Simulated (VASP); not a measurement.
# Os (P6_3/mmc) in VASP: settings compared, part 2 of 2

VASP 6.6.1.

**3. Equation of state, PBEsol**

File POSCAR.step1:

```
Os
1.0
    2.6494853694      0.0000000000      0.0000000000
   -1.3247426847      2.2945216369      0.0000000000
    0.0000000000      0.0000000000      4.1860143924
Os
2
Direct
    0.6666666667      0.3333333333      0.7500000000
    0.3333333333      0.6666666667      0.2500000000
```

File POSCAR.step2:

```
Os
1.0
    2.6782863798      0.0000000000      0.0000000000
   -1.3391431899      2.3194640436      0.0000000000
    0.0000000000      0.0000000000      4.2315181138
Os
2
Direct
    0.6666666667      0.3333333333      0.7500000000
    0.3333333333      0.6666666667      0.2500000000
```

File POSCAR.step3:

```
Os
1.0
    2.7064809400      0.0000000000      0.0000000000
   -1.3532404700      2.3438812489      0.0000000000
    0.0000000000      0.0000000000      4.2760636833
Os
2
Direct
    0.6666666667      0.3333333333      0.7500000000
    0.3333333333      0.6666666667      0.2500000000
```

File POSCAR.step4:

```
Os
1.0
    2.7341000000      0.0000000000      0.0000000000
   -1.3670500000      2.3678000565      0.0000000000
    0.0000000000      0.0000000000      4.3197000000
Os
2
Direct
    0.6666666667      0.3333333333      0.7500000000
    0.3333333333      0.6666666667      0.2500000000
```

File POSCAR.step5:

```
Os
1.0
    2.7611720577      0.0000000000      0.0000000000
   -1.3805860288      2.3912451462      0.0000000000
    0.0000000000      0.0000000000      4.3624720886
Os
2
Direct
    0.6666666667      0.3333333333      0.7500000000
    0.3333333333      0.6666666667      0.2500000000
```

File POSCAR.step6:

```
Os
1.0
    2.7877234178      0.0000000000      0.0000000000
   -1.3938617089      2.4142392985      0.0000000000
    0.0000000000      0.0000000000      4.4044215090
Os
2
Direct
    0.6666666667      0.3333333333      0.7500000000
    0.3333333333      0.6666666667      0.2500000000
```

File POSCAR.step7:

```
Os
1.0
    2.8137784179      0.0000000000      0.0000000000
   -1.4068892089      2.4368035905      0.0000000000
    0.0000000000      0.0000000000      4.4455867128
Os
2
Direct
    0.6666666667      0.3333333333      0.7500000000
    0.3333333333      0.6666666667      0.2500000000
```

File INCAR:

```
SYSTEM = Os
GGA = PS ; ISMEAR = 1
SIGMA = 0.05 ; LWAVE = .FALSE.
LCHARG = .FALSE. ; ISIF = 2
NSW = 0 ; PREC = Accurate
LASPH = .TRUE. ; LREAL = .FALSE.
ALGO = Normal ; EDIFF = 1E-7
NELM = 120 ; GGA_COMPAT = .FALSE.
ENCUT = 720
```

File KPOINTS:

```
Automatic mesh
0
Gamma
  22 22 12
  0 0 0
```

Potentials or basis: VASP PAW PBE potentials, release 64 (Os).

Started as:

```console
$ cat potpaw_PBE.64/Os/POTCAR > POTCAR
$ cp POSCAR.step1 POSCAR
$ mpirun -np 1 vasp_std > vasp.out
$ cp POSCAR.step2 POSCAR
$ mpirun -np 1 vasp_std > vasp.out
$ cp POSCAR.step3 POSCAR
$ mpirun -np 1 vasp_std > vasp.out
$ cp POSCAR.step4 POSCAR
$ mpirun -np 1 vasp_std > vasp.out
$ cp POSCAR.step5 POSCAR
$ mpirun -np 1 vasp_std > vasp.out
$ cp POSCAR.step6 POSCAR
$ mpirun -np 1 vasp_std > vasp.out
$ cp POSCAR.step7 POSCAR
$ mpirun -np 1 vasp_std > vasp.out
```

Run time: 13 min. Hardware: 1 thread of Intel Xeon Platinum 8488C (Sapphire Rapids), shared host; peak memory 0.35 GiB.

Results (log left out):

```yaml
Equilibrium_volume: 13.91 Å³/atom
Bulk_modulus_at_fixed_shape_and_positions: 443 GPa
Pressure_derivative_of_the_bulk_modulus: 4.9
```

Energy against volume, from the lowest point:
```csv
volume (Å³/atom),energy (meV/atom)
12.724,165.90
13.143,64.72
13.563,12.04
13.982,0.00
14.402,21.98
14.821,72.39
15.241,146.52
```

Caveat: the cell was scaled at fixed shape and fractional positions, which overstates the stiffness of a crystal with free parameters, most of all of layers and chains; the PAW data sets were made with another functional, which shifts forces and pressure a little; spin-orbit coupling is left out, which moves the levels of the heavy elements.

**4. Single point, LDA**

File POSCAR:

```
Os
1.0
    2.7341000000      0.0000000000      0.0000000000
   -1.3670500000      2.3678000565      0.0000000000
    0.0000000000      0.0000000000      4.3197000000
Os
2
Direct
    0.6666666667      0.3333333333      0.7500000000
    0.3333333333      0.6666666667      0.2500000000
```

File INCAR.step1:

```
SYSTEM = Os
ALGO     = Normal         ! electronic algorithm
EDIFF    = 1E-6           ! SCF threshold, eV
ENCUT    = 260            ! plane-wave cutoff, eV
GGA      = CA             ! functional
GGA_COMPAT= .False.      
ISMEAR   = 1              ! smearing method
LASPH    = .True.         ! aspherical terms in the spheres
LCHARG   = .True.         ! write CHGCAR
LMAXMIX  = 4              ! l up to which the mixer works
LREAL    = .False.        ! projectors in reciprocal space
LWAVE    = .False.        ! write WAVECAR
NBANDS   = 24             ! bands
NELM     = 120            ! most SCF steps
PREC     = Accurate       ! precision mode
SIGMA    = 0.1            ! smearing width, eV
```

File KPOINTS.step1:

```
k-points
0
Gamma
  13 13 7
```

File INCAR.step2:

```
SYSTEM = Os
ALGO     = Normal         ! electronic algorithm
EDIFF    = 1E-6           ! SCF threshold, eV
EMAX     = 17.4286      
EMIN     = -7.5714      
ENCUT    = 260            ! plane-wave cutoff, eV
GGA      = CA             ! functional
GGA_COMPAT= .False.      
ICHARG   = 11             ! starting density
ISMEAR   = -5             ! smearing method
LASPH    = .True.         ! aspherical terms in the spheres
LCHARG   = .False.        ! write CHGCAR
LMAXMIX  = 4              ! l up to which the mixer works
LORBIT   = 11             ! projections on sites
LREAL    = .False.        ! projectors in reciprocal space
LWAVE    = .False.        ! write WAVECAR
NBANDS   = 24             ! bands
NEDOS    = 2001           ! points of the DOS
NELM     = 120            ! most SCF steps
PREC     = Accurate       ! precision mode
```

File KPOINTS.step2:

```
Automatic mesh
0
Gamma
  15 15 9
  0 0 0
```

Potentials or basis: VASP PAW LDA potentials, release 64 (Os).

Started as:

```console
$ cat potpaw_LDA.64/Os/POTCAR > POTCAR
$ cp INCAR.step1 INCAR
$ cp KPOINTS.step1 KPOINTS
$ mpirun -np 1 vasp_std > vasp.out
$ cp INCAR.step2 INCAR
$ cp KPOINTS.step2 KPOINTS
$ mpirun -np 1 vasp_std > vasp.out
```

It took 16 s on 1 thread of Intel Xeon 6975P-C (Granite Rapids), shared host; peak memory 0.13 GiB.

It converged, with:

* Valence electrons inside the program's atomic spheres: Os 7.79
* Density of states at the Fermi level: 0.59 states/eV/atom

Levels at points of the mesh, in eV from the Fermi level:
| k point | band 5 | band 6 | band 7 | band 8 | band 9 | band 10 | band 11 | band 12 |
| --- | --- | --- | --- | --- | --- | --- | --- | --- |
| (0.00, 0.00, 0.00) | -2.84 | -2.26 | -2.26 | -1.60 | -1.60 | 0.12 | 1.65 | 1.65 |

Caveat: the cutoff is under 1.25 times the usual one of these potentials, so pressure, stress and relaxed cells hold a basis-set (Pulay) error; spin-orbit coupling is left out, which moves the levels of the heavy elements; tetrahedron occupations give inexact forces and stress in metals.

**5. Single point, LDA**

POSCAR is that of step 4.

INCAR.step1, as its differences from that of step 4:

```diff
@@ -3,3 +3,3 @@
 EDIFF    = 1E-6           ! SCF threshold, eV
-ENCUT    = 260            ! plane-wave cutoff, eV
+ENCUT    = 460            ! plane-wave cutoff, eV
 GGA      = CA             ! functional
```

KPOINTS.step1 is that of step 4.

INCAR.step2, as its differences from that of step 4:

```diff
@@ -3,5 +3,5 @@
 EDIFF    = 1E-6           ! SCF threshold, eV
-EMAX     = 17.4286      
-EMIN     = -7.5714      
-ENCUT    = 260            ! plane-wave cutoff, eV
+EMAX     = 17.4425      
+EMIN     = -7.5575      
+ENCUT    = 460            ! plane-wave cutoff, eV
 GGA      = CA             ! functional
@@ -17,3 +17,3 @@
 NBANDS   = 24             ! bands
-NEDOS    = 2001           ! points of the DOS
+NEDOS    = 4001           ! points of the DOS
 NELM     = 120            ! most SCF steps
```

File KPOINTS.step2:

```
Automatic mesh
0
Gamma
  34 34 19
  0 0 0
```

Started as:

```console
$ cat potpaw_LDA.64/Os/POTCAR > POTCAR
$ cp INCAR.step1 INCAR
$ cp KPOINTS.step1 KPOINTS
$ mpirun -np 1 vasp_std > vasp.out
$ cp INCAR.step2 INCAR
$ cp KPOINTS.step2 KPOINTS
$ mpirun -np 1 vasp_std > vasp.out
```

Run time: 2.8 min. Hardware: 1 thread of Intel Xeon 6975P-C (Granite Rapids), shared host; peak memory 0.61 GiB.

Results (log left out):

```
Valence electrons inside the program's atomic spheres : Os 7.66
Density of states at the Fermi level                  : 0.61 states/eV/atom
```

Levels at points of the mesh, in eV from the Fermi level:
```tsv
k point	band 5	band 6	band 7	band 8	band 9	band 10
(0.00, 0.00, 0.00)	-2.84	-2.25	-2.25	-1.59	-1.59	0.12
(0.50, 0.00, 0.00)	-2.86	-2.58	-1.91	2.00	2.56	2.69
```

Caveat: spin-orbit coupling is left out, which moves the levels of the heavy elements; tetrahedron occupations give inexact forces and stress in metals.

**6. Overview**

```tsv
task	level	potentials or basis	k mesh	cutoff (eV)	smearing	purpose	K density	gap on the mesh (eV)	V0 of scaled cells (Å³/atom)	B0 (GPa)
equation of state	PBEsol	VASP PAW PBE potentials, release 64 (Os)	15 × 15 × 9	300	methfessel-paxton 0.1 eV	equation of state	-	-	13.88	444
equation of state	PBEsol	VASP PAW PBE potentials, release 64 (Os)	22 × 22 × 12	720	methfessel-paxton 0.05 eV	equation of state	-	-	13.91	443
single point	LDA	VASP PAW LDA potentials, release 64 (Os)	15 × 15 × 9	260	tetrahedron 0.1 eV	density of states	13 × 13 × 7	none	-	-
single point	LDA	VASP PAW LDA potentials, release 64 (Os)	34 × 34 × 19	460	tetrahedron 0.1 eV	density of states	13 × 13 × 7	none	-	-
```

Alike in all rows: no spin polarisation; cell as given.

Caveats: spin-orbit coupling is left out, which moves the levels of the heavy elements; the cell was scaled at fixed shape and fractional positions, which overstates the stiffness of a crystal with free parameters, most of all of layers and chains (at least some runs); the PAW data sets were made with another functional, which shifts forces and pressure a little (at least some runs); tetrahedron occupations give inexact forces and stress in metals (at least some runs); the cutoff is under 1.25 times the usual one of these potentials, so pressure, stress and relaxed cells hold a basis-set (Pulay) error (at least some runs).

Absolute energies hang on the potentials; compare differences alone.
